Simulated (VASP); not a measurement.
Here is a VASP 6.6.1 calculation.

The input INCAR:

```
PREC     = Accurate       # precision mode
ENCUT    = 600            # plane-wave cutoff, eV
EDIFF    = 1E-7           # SCF threshold, eV
ISMEAR   = 0              # smearing method
SIGMA    = 0.1            # smearing width, eV
LREAL    = F              # projectors in reciprocal space
LASPH    = T              # aspherical terms in the spheres
NELM     = 150            # most SCF steps
ALGO     = Normal         # electronic algorithm
ISIF     = 3              # what is computed and relaxed
LWAVE    = F              # write WAVECAR
LCHARG   = F              # write CHGCAR
ISPIN    = 2              # spin polarisation
MAGMOM   = 0 0 1 1 1 1 1  # initial moments
LORBIT   = 11             # projections on sites
GGA      = PE             # functional
IBRION   = 2              # ionic algorithm
NSW      = 90             # ionic steps
EDIFFG   = -0.04          # ionic threshold
```

KPOINTS

```
Automatic mesh
0
Gamma
  6 6 2
```

POSCAR

```
Mg2O5
1.0
    3.5837565100      0.0000000000      0.0000000000
   -1.7918782500      3.1036241800      0.0000000000
    0.0000000000      0.0000000000      7.6941726000
Mg O
2 5
Direct
    0.0000000000      0.0000000000      0.0000000000
    0.0000000000      0.0000000000      0.5000000000
    0.5000000000      0.0000000000      0.5000000000
    0.0000000000      0.5000000000      0.5000000000
    0.5000000000      0.5000000000      0.5000000000
    0.0000000000      0.0000000000      0.2030656800
    0.0000000000      0.0000000000      0.7969343200
```

Potentials or basis: VASP PAW PBE potentials, release 64 (Mg, O).

Run with:

```console
$ cat potpaw_PBE.64/Mg/POTCAR potpaw_PBE.64/O/POTCAR > POTCAR
$ mpirun -np 1 vasp_std > vasp.out
```

(1) Estimate the relaxed volume.

(2) Predict the net moment.

(3) What does it give for the relaxed cell?

(4) Estimate the site moments.

Answers

(1) 16.64 Å³/atom.

(2) -2.89 μB per cell.

(3) a = 4.195 Å, b = 4.195 Å, c = 7.643 Å, α = 90.00°, β = 90.00°, γ = 120.00°.

(4) Mg +0.01; O -0.46, -0.52 (each value once) μB.

Caveat: the k points lie up to 0.41 Å⁻¹ apart in the final cell; the volume moved by over 15 % at a fixed basis, so the end points are rough.

Run time: the PBE cell relaxation behind this (7 atoms in its input) took 11 min of wall time on one MPI rank of Intel Xeon 6975P-C (Granite Rapids). The host was shared with other jobs, which can slow a run.
